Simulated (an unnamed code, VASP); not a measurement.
**Two plane-wave programs on Zn4SO3**

File INCAR:

```
SYSTEM = Zn4SO3
PREC = Accurate
ENCUT = 520
EDIFF = 1E-6
ISMEAR = 0
SIGMA = 0.02
LREAL = Auto
LASPH = .True.
NELM = 80
ALGO = Normal
ISIF = 2
LWAVE = .False.
LCHARG = .False.
GGA = PS
NBANDS = 86
```

File KPOINTS:

```
regular mesh
0
Gamma
  6 6 6
  0 0 0
```

The input POSCAR:

```
Zn4SO3
1.0
    0.0000000000      0.0000000000     -5.4458928509
    3.3851293816      5.8632160791      0.0000000000
    3.3192663268     -5.8251900267      0.0000000000
Zn S O
8 2 6
Direct
    0.5515345455      0.1527482591      0.3054965182
    0.4807635366      0.1489412971      0.8511304527
    0.4854370392      0.6681799791      0.3363599582
    0.4807635366      0.7021891557      0.8511304527
    0.0515345455      0.3472517409      0.6945034818
   -0.0192364634      0.3510587029      0.1488695473
   -0.0145629608      0.8318200209      0.6636400418
   -0.0192364634      0.7978108443      0.1488695473
    0.6319837579      0.3433073459      0.6866146917
    0.1319837579      0.1566926541      0.3133853083
    0.6195637902      0.3447115690      0.1670946350
    0.6143500041      0.8334510464      0.6669020929
    0.6195637902      0.8223830660      0.1670946350
    0.1195637902      0.1552884310      0.8329053650
    0.1143500041      0.6665489536      0.3330979071
    0.1195637902      0.6776169340      0.8329053650
```

Input for the unnamed code:

```yaml
crystal:
  lattice:
    - [0.0, 0.0, -5.4458928509]
    - [3.3851293816, 5.8632160791, 0.0]
    - [3.3192663268, -5.8251900267, 0.0]
  atoms:
    - { symbol: Zn, position: [0.5515345455, 0.1527482591, 0.3054965182] }
    - { symbol: Zn, position: [0.4807635366, 0.1489412971, 0.8511304527] }
    - { symbol: Zn, position: [0.4854370392, 0.6681799791, 0.3363599582] }
    - { symbol: Zn, position: [0.4807635366, 0.7021891557, 0.8511304527] }
    - { symbol: Zn, position: [0.0515345455, 0.3472517409, 0.6945034818] }
    - { symbol: Zn, position: [-0.0192364634, 0.3510587029, 0.1488695473] }
    - { symbol: Zn, position: [-0.0145629608, 0.8318200209, 0.6636400418] }
    - { symbol: Zn, position: [-0.0192364634, 0.7978108443, 0.1488695473] }
    - { symbol: S, position: [0.6319837579, 0.3433073459, 0.6866146917] }
    - { symbol: O, position: [0.6195637902, 0.344711569, 0.167094635] }
    - { symbol: O, position: [0.6143500041, 0.8334510464, 0.6669020929] }
    - { symbol: O, position: [0.6195637902, 0.822383066, 0.167094635] }
    - { symbol: S, position: [0.1319837579, 0.1566926541, 0.3133853083] }
    - { symbol: O, position: [0.1195637902, 0.155288431, 0.832905365] }
    - { symbol: O, position: [0.1143500041, 0.6665489536, 0.3330979071] }
    - { symbol: O, position: [0.1195637902, 0.677616934, 0.832905365] }
basis:
  ecutwfc: 420
kpoints:
  mp_grid: { grid: [6, 6, 6] }
  band_path: { path: [[0.0, 0.0, 0.0], [0.05, 0.0, 0.0]], npoints: 1 }
hamiltonian:
  xc: pbesol
scf:
  occupations: { method: gaussian, width: 0.02 }
  n_extra_bands: 11
output:
  forces: true
  stress: true
  eigenvalues: true
```

Alike in both runs: task single point; functional PBEsol; k mesh 6 × 6 × 6; occupations gaussian, width 0.02 eV; no spin polarisation.

|  | VASP | unnamed code |
| --- | --- | --- |
| version | VASP 6.6.1 | unnamed code |
| potentials or method | VASP PAW PBE potentials, release 64 (Zn, S, O) | scalar-relativistic, plane waves, PAW |
| plane-wave cutoff (eV) | 520 | 420 |
| valence electrons in the cell | 144 | 144 |

|  | VASP | unnamed code | unnamed code less VASP |
| --- | --- | --- | --- |
| gap on the k mesh at the Fermi level (eV) | 0.67 | 0.68 | +0.007 |
| least direct gap on the mesh (eV) | 0.67 | 0.68 | +0.007 |
| pressure (GPa) | 0.7 | 0.0 | -0.65 |
| rms of the force components (eV/Å) | 0.014 | 0.002 | -0.0126 |

VASP's potentials were made for PBE, not for PBEsol. With one functional, cell and mesh, what is left measures potentials, basis and numerics.

Cost of the runs:

|  | unnamed code | VASP |
| --- | --- | --- |
| wall time | 43 s | not given |
| run on | 4 threads | 1 core |
| processor | Intel Xeon at 2.7 GHz | virtual AMD Turin |
| launch command | `dft run input.yaml --threads 4 --pin off --max-ram 10240MiB --backend cpu --events-out ev --progress --plain --runs-dir out` | `mpirun -np 1 vasp_std > vasp.out` |

Each run was timed once on a host shared with other jobs, which can slow it. A run may also have computed things that aren't shown. The unnamed code was a development build. These times show the scale of the cost.
